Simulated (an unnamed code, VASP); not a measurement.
## One calculation of TePt, two programs

```
Te Pt
1.0
     1.96762    1.13601    6.56201
    -1.96762    1.13601    6.56201
     0.00000   -2.27201    6.56201
Te Pt
2 2
Direct
  0.59897 0.59897 0.59897
  0.40103 0.40103 0.40103
  0.86990 0.86990 0.86990
  0.13010 0.13010 0.13010
```

Alike in both runs: functional LDA; k mesh 12 × 12 × 12; occupations gaussian, width 0.1 eV; no spin polarisation.

The unnamed code relaxed the structure, and its values are those at the end. VASP's run is a single point on that final structure, the one shown.

```csv
,VASP,unnamed code
version,VASP 6.6.1,unnamed code
potentials or method,"VASP PAW LDA potentials, release 64 (Te, Pt)","scalar-relativistic, plane waves, PAW"
plane-wave cutoff (eV),520,420
valence electrons in the cell,32,68
```

|  | VASP | unnamed code | unnamed code less VASP |
| --- | --- | --- | --- |
| gap on the k mesh at the Fermi level (eV) | none | none | - |
| pressure (GPa) | 0.2 | 0.0 | -0.22 |
| rms of the force components (eV/Å) | 0.013 | 0.001 | -0.0125 |

LDA's correlation is that of Perdew and Zunger in VASP and of Perdew and Wang (1992) in the unnamed code. A gap of «none» marks a metal or a gap that the smearing closes. VASP's potentials hold 32 valence electrons a cell and the unnamed code's 68, so a difference there can come from the potentials and not from the codes.

Spin-orbit coupling is off throughout.

Cost of the runs:

- unnamed code: 247 s of wall time on 1 thread (processor not recorded), started by `dft run input.yaml --threads 1 --pin off --max-ram 2560MiB --backend cpu --events-out ev --progress --plain --runs-dir out`.

Each run was timed once on a host shared with other jobs, which can slow it. The unnamed code's time covers its whole relaxation, of 7 steps. The unnamed code was a development build.
